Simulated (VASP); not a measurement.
# EuFe (Pm-3m) in VASP: a series of runs

EuFe is run at these levels: PBEsol; tasks: single point.

Program: VASP 6.6.1. These are calculated values, not measurements. Logs are shortened: lines on timing, memory, paths and dates and some standing lists are left out, and cuts for length are marked.

### Step 1. The cell of the first run

It takes space group Pm-3m (No. 221, cubic). The conventional cell has a = 3.420 Å, b = 3.420 Å, c = 3.420 Å, α = 90.00°, β = 90.00°, γ = 90.00°. Within 3.9 Å of Eu (site symmetry m-3m) lie 8 Fe at 2.96 Å and 6 Eu at 3.42 Å. Fe (site symmetry m-3m) has 8 Eu at 2.96 Å and 6 Fe at 3.42 Å within 3.9 Å.

### Step 2. Single point, PBEsol, collinear spin, ferrimagnetic start (volume scaled by 1.020)

Input file INCAR:

```
ALGO = Normal ; EDIFF = 1E-6
ENCUT = 520 ; GGA = PS
ISIF = 2 ; ISMEAR = 0
ISPIN = 2 ; LASPH = True
LCHARG = True ; LELF = True
LMAXMIX = 6 ; LORBIT = 11
LREAL = False ; LVHAR = True
LWAVE = False ; MAGMOM = 7.34 -2.66
NBANDS = 24 ; NELM = 150
PREC = Accurate ; SIGMA = 0.05
```

Input file KPOINTS:

```
k-points
0
Gamma
  8 8 8
```

Input file POSCAR:

```
EuFe
1.0
    3.4199308820      0.0000000000      0.0000000000
    0.0000000000      3.4199308820      0.0000000000
    0.0000000000      0.0000000000      3.4199308820
Eu Fe
1 1
Direct
    0.0000000000      0.0000000000      0.0000000000
    0.5000000000      0.5000000000      0.5000000000
```

Potentials or basis: VASP PAW PBE potentials, release 64 (Eu, Fe).

The run is started by

```bash
$ cat potpaw_PBE.64/Eu/POTCAR potpaw_PBE.64/Fe/POTCAR > POTCAR
$ mpirun -np 1 vasp_std > vasp.out
```

OUTCAR:

```text
EDIFF = 1E-6
   ENCUT = 520
   GGA = PS
   ISIF = 2
   ISMEAR = 0
   ISPIN = 2
   LASPH = True
   LORBIT = 11
   LREAL = False
   NELM = 150
   PREC = Accurate

 ion  position               nearest neighbor table
   1  0.000  0.000  0.000-   2 2.96   2 2.96   2 2.96   2 2.96   2 2.96   2 2.96   2 2.96   2 2.96

   2  0.500  0.500  0.500-   1 2.96   1 2.96   1 2.96   1 2.96   1 2.96   1 2.96   1 2.96   1 2.96

  LATTYP: Found a simple cubic cell.
 ALAT       =     3.4199308820

  Lattice vectors:

 A1 = (   3.4199308820,   0.0000000000,   0.0000000000)
 A2 = (   0.0000000000,   3.4199308820,   0.0000000000)
 A3 = (   0.0000000000,   0.0000000000,   3.4199308820)

Analysis of symmetry for initial positions (statically):
=====================================================================
 Subroutine PRICEL returns:
 Original cell was already a primitive cell.

 Routine SETGRP: Setting up the symmetry group for a
 simple cubic supercell.

 Subroutine GETGRP returns: Found 48 space group operations
 (whereof 48 operations were pure point group operations)
 out of a pool of 48 trial point group operations.

The static configuration has the point symmetry O_h .

Analysis of symmetry for dynamics (positions and initial velocities):
=====================================================================
 Subroutine PRICEL returns:
 Original cell was already a primitive cell.

 Routine SETGRP: Setting up the symmetry group for a
 simple cubic supercell.

 Subroutine GETGRP returns: Found 48 space group operations
 (whereof 48 operations were pure point group operations)
 out of a pool of 48 trial point group operations.

The dynamic configuration has the point symmetry O_h .

Analysis of structural, dynamic, and magnetic symmetry:
=====================================================================
 Subroutine PRICEL returns:
 Original cell was already a primitive cell.

 Routine SETGRP: Setting up the symmetry group for a
 simple cubic supercell.

 Subroutine GETGRP returns: Found 48 space group operations
 (whereof 48 operations were pure point group operations)
 out of a pool of 48 trial point group operations.

The overall configuration has the point symmetry O_h .

 Subroutine INISYM returns: Found 48 space group operations
 (whereof 48 operations are pure point group operations),
 and found     1 'primitive' translations

----------------------------------------------------------------------------------------

                                     Primitive cell

  volume of cell :      39.9993

  direct lattice vectors                    reciprocal lattice vectors
     3.419930882  0.000000000  0.000000000     0.292403570  0.000000000  0.000000000
     0.000000000  3.419930882  0.000000000     0.000000000  0.292403570  0.000000000
     0.000000000  0.000000000  3.419930882     0.000000000  0.000000000  0.292403570

  length of vectors
     3.419930882  3.419930882  3.419930882     0.292403570  0.292403570  0.292403570

  position of ions in fractional coordinates (direct lattice)
     0.000000000  0.000000000  0.000000000
     0.500000000  0.500000000  0.500000000

  ion indices of the primitive-cell ions
   primitive index   ion index
                 1           1
                 2           2

----------------------------------------------------------------------------------------

 KPOINTS: k-points

Automatic generation of k-mesh.
 Grid dimensions read from file:
 generate k-points for:    8    8    8

 Generating k-lattice:

  Cartesian coordinates                     Fractional coordinates (reciprocal lattice)
     0.036550446  0.000000000  0.000000000     0.125000000  0.000000000  0.000000000
     0.000000000  0.036550446  0.000000000     0.000000000  0.125000000  0.000000000
     0.000000000  0.000000000  0.036550446     0.000000000  0.000000000  0.125000000

  Length of vectors
     0.036550446  0.036550446  0.036550446

  Shift w.r.t. Gamma in fractional coordinates (k-lattice)
     0.000000000  0.000000000  0.000000000

 Subroutine IBZKPT returns following result:
 ===========================================

 Found     35 irreducible k-points:

 Following reciprocal coordinates:
            Coordinates               Weight
  0.000000  0.000000  0.000000      1.000000
  0.125000  0.000000  0.000000      6.000000
  0.250000  0.000000  0.000000      6.000000
  0.375000  0.000000  0.000000      6.000000
  0.500000  0.000000  0.000000      3.000000
  0.125000  0.125000  0.000000     12.000000
[... 16 lines left out ...]
  0.375000  0.375000  0.125000     24.000000
  0.500000  0.375000  0.125000     24.000000
 [... further k-points ...]
   k-points           NKPTS =     35   k-points in BZ     NKDIM =     35   number of bands    NBANDS=     24
   number of dos      NEDOS =    301   number of ions     NIONS =      2
   total plane-waves  NPLWV =  21952
   dimension x,y,z NGX =    28 NGY =   28 NGZ =   28
   dimension x,y,z NGXF=    56 NGYF=   56 NGZF=   56
   ions per type =               1   1
   NGX,Y,Z   is equivalent  to a cutoff of  13.61, 13.61, 13.61 a.u.
   NGXF,Y,Z  is equivalent  to a cutoff of  27.22, 27.22, 27.22 a.u.
 SYSTEM =  unknown system
   PREC   = accura    normal or accurate (medium, high low for compatibility)
   ISTART =      0    job   : 0-new  1-cont  2-samecut
   ICHARG =      2    charge: 1-file 2-atom 10-const
   ISPIN  =      2    spin polarized calculation?
   LNONCOLLINEAR =      F non collinear calculations
   LSORBIT =      F    spin-orbit coupling
   LASPH  =      T    aspherical Exc in radial PAW
   ENCUT  =  520.0 eV  38.22 Ry    6.18 a.u.   6.36  6.36  6.36*2*pi/ulx,y,z
   NELM   =    150;   NELMIN=  2; NELMDL= -5     # of ELM steps
   EDIFF  = 0.1E-05   stopping-criterion for ELM
   LREAL  =      F    real-space projection
   EDIFFG = 0.1E-04   stopping-criterion for IOM
   NSW    =      0    number of steps for IOM
   IBRION =     -1    ionic relax: 0-MD 1-quasi-New 2-CG
   NFREE  =      0    steps in history (QN), initial steepest desc. (CG)
   ISIF   =      2    stress and relaxation
   ISYM   =      2    0-nonsym 1-usesym 2-fastsym
   POTIM  = 0.5000    time-step for ionic-motion
   TEBEG  =    0.0;   TEEND  =   0.0 temperature during run
   PSTRESS=    0.0 pullay stress
   NELECT =      25.0000    total number of electrons
   NUPDOWN=      -1.0000    fix difference up-down
   EMIN   =  10.00;   EMAX   =-10.00  energy-range for DOS
   EFERMI =   0.00;   METHOD = LEGACY
   ISMEAR =     0;   SIGMA  =   0.05  broadening in eV -4-tet -1-fermi 0-gaus
   EFERMI_NEDOS =   21; number of points for ismear=-14 and -15
   IALGO  =     38    algorithm
   IMIX   =      4    mixing-type and parameters
     AMIX     =   0.40;   BMIX     =  1.00
     AMIX_MAG =   1.60;   BMIX_MAG =  1.00
  volume/ion in A,a.u.               =      20.00       134.96
  Fermi-wavevector in a.u.,A,eV,Ry     =   1.399708  2.645065 26.656303  1.959183
  Thomas-Fermi vector in A             =   2.522741
   LORBIT       =     11    0 simple, 1 ext, 2 COOP (PROOUT), +10 PAW based schemes
   GGA     = PS    functional components
   LHFCALC =     F    Hartree Fock is set to
   AEXX    =    0.0000 exact exchange contribution
   IVDW    =     0    specifies the selected vdW correction
   LEPSILON=     F    determine dielectric tensor
   LRPA    =     F    only Hartree local field effects (RPA)
 spin polarized calculation
 Gauss-broadening in eV      SIGMA  =   0.05
  energy-cutoff  :      520.00
  volume of cell :       40.00
 maximum number of plane-waves:      1108
 NGX is ok and might be reduce to    28
   NGX = 13   NGY = 13   NGZ = 13

 number of electron      25.0000003 magnetization       4.7260570

 Free energy of the ion-electron system (eV)
  ---------------------------------------------------
  ext. energy  EPLUGINS =         0.00000000
  ---------------------------------------------------
  free energy    TOTEN  =       -19.85592231 eV

  energy without entropy =      -19.85133249  energy(sigma->0) =      -19.85362740

 E-fermi :   3.9642     XC(G=0): -11.5047

 val. band max:        3.9525641805   @ k =   0.3750   0.2500   0.0000
 cond. band min:       3.9702486212   @ k =   0.3750   0.2500   0.2500
 fundamental gap:      0.0176844407
 Fermi energy:         3.9641597686

 spin component 1

 k-point     1 :       0.0000    0.0000    0.0000
  band No.  band energies     occupation
      1     -37.1960      1.00000
      2     -15.5556      1.00000
      3     -15.5556      1.00000
      4     -15.5556      1.00000
      5      -1.8137      1.00000
      6       1.7764      1.00000
[... 16 lines left out ...]
     23      11.9485      0.00000
     24      11.9485      0.00000
[... 598 lines left out ...]
      2     -16.2803      1.00000
      3     -16.1502      1.00000
      4     -15.5305      1.00000
      5       0.9239      1.00000
      6       2.3221      1.00000
[... 16 lines left out ...]
     23      12.2630      0.00000
     24      13.5419      0.00000

 [... further k-points ...]

 spin component 2

 k-point     1 :       0.0000    0.0000    0.0000
  band No.  band energies     occupation
      1     -34.1846      1.00000
      2     -13.2530      1.00000
      3     -13.2530      1.00000
      4     -13.2530      1.00000
      5      -1.3817      1.00000
      6       0.7892      1.00000
[... 16 lines left out ...]
     23      12.5529      0.00000
     24      12.5529      0.00000
[... 598 lines left out ...]
      2     -14.0932      1.00000
      3     -13.9403      1.00000
      4     -13.2170      1.00000
      5       0.6622      1.00000
      6       1.3095      1.00000
[... 16 lines left out ...]
     23      13.6673      0.00000
     24      13.7104      0.00000

 [... further k-points ...]

------------------------ aborting loop because EDIFF is reached ----------------------------------------

  FORCE on cell =-STRESS in cart. coord.  units (eV):
  Direction    XX          YY          ZZ          XY          YZ          ZX
  --------------------------------------------------------------------------------------
  -------------------------------------------------------------------------------------
  Total       -0.2721947     -0.2721947     -0.2721947     -0.0000000      0.0000000     -0.0000000
  in kB      -10.9028048    -10.9028048    -10.9028048     -0.0000000      0.0000000     -0.0000000
  external PRESSURE =     -10.9028048 kB  Pullay stress =       0.0000000 kB

 VOLUME and BASIS-vectors are now :
 -----------------------------------------------------------------------------
  energy-cutoff  :      520.00
  volume of cell :       40.00
      direct lattice vectors                 reciprocal lattice vectors
     3.419930882  0.000000000  0.000000000     0.292403570  0.000000000  0.000000000
     0.000000000  3.419930882  0.000000000     0.000000000  0.292403570  0.000000000
     0.000000000  0.000000000  3.419930882     0.000000000  0.000000000  0.292403570

 POSITION                                       TOTAL-FORCE (eV/Angst)
 -----------------------------------------------------------------------------------
      0.00000      0.00000      0.00000         0.000000      0.000000      0.000000
      1.70997      1.70997      1.70997         0.000000      0.000000      0.000000
 -----------------------------------------------------------------------------------
    total drift:                                0.000000      0.000000      0.000000

  FREE ENERGIE OF THE ION-ELECTRON SYSTEM (eV)
  ---------------------------------------------------
  free  energy   TOTEN  =       -19.8559223139 eV

  energy  without entropy=      -19.8513324947  energy(sigma->0) =      -19.85362740

 total charge

# of ion       s       p       d       f       tot
--------------------------------------------------
    1        2.084   5.668   0.643   6.416  14.811
    2        0.521   0.222   6.233   0.000   6.977
--------------------------------------------------
tot          2.605   5.890   6.876   6.416  21.787

 magnetization (x)

# of ion       s       p       d       f       tot
--------------------------------------------------
    1        0.017  -0.072   0.269   6.366   6.580
    2       -0.054   0.059  -2.430   0.000  -2.425
--------------------------------------------------
tot         -0.037  -0.013  -2.161   6.366   4.155
```

It took 3.7 min on 1 thread of Oxide Virtual Turin-like, shared host; peak memory 0.19 GiB.

Results:

| Item | Value |
| --- | --- |
| Free energy | -19.8559 eV |
| Pressure | -1.1 GPa |
| Net moment | 4.73 μB per cell |
| Site moments | Eu +6.58; Fe -2.42 μB |
| Valence electrons inside the program's atomic spheres | Eu 14.81; Fe 6.98 |

Levels at points of the mesh, in eV from the Fermi level:
Spin up:
```tsv
k point	band 11	band 12	band 13	band 14	band 15	band 16	band 17	band 18	band 19	band 20
(0.00, 0.00, 0.00)	-0.65	-0.65	-0.65	-0.57	0.13	0.13	0.13	2.44	2.44	6.68
(0.50, 0.00, 0.00)	-0.77	-0.51	-0.51	0.15	0.44	0.44	0.56	0.69	1.34	2.48
(0.50, 0.50, 0.00)	-0.69	-0.64	-0.64	-0.50	-0.49	0.94	1.09	2.22	2.22	2.91
(0.50, 0.50, 0.50)	-0.67	-0.53	-0.53	-0.53	-0.18	-0.18	-0.18	0.97	0.97	4.44
```
Spin down:
```csv
k point,band 6,band 7,band 8,band 9,band 10,band 11,band 12,band 13,band 14,band 15
"(0.00, 0.00, 0.00)",-3.17,-3.17,-1.89,-1.89,-1.89,2.26,2.26,3.83,3.83,3.83
"(0.50, 0.00, 0.00)",-2.42,-1.93,-1.93,-1.85,-1.81,-0.40,1.85,3.33,3.33,3.79
"(0.50, 0.50, 0.00)",-2.86,-2.34,-2.34,-1.61,-0.82,2.22,2.22,2.95,3.77,3.89
"(0.50, 0.50, 0.50)",-2.02,-2.02,-1.59,-1.59,-0.88,-0.88,-0.88,2.08,3.96,3.96
```

Caveat: the PAW data sets were made with another functional, which shifts forces and pressure a little; spin-orbit coupling is left out, which moves the levels of the heavy elements; without U or exact exchange the f levels are misplaced, which can close gaps and shift moments and volumes.

(Continued in part 2 of 2.)
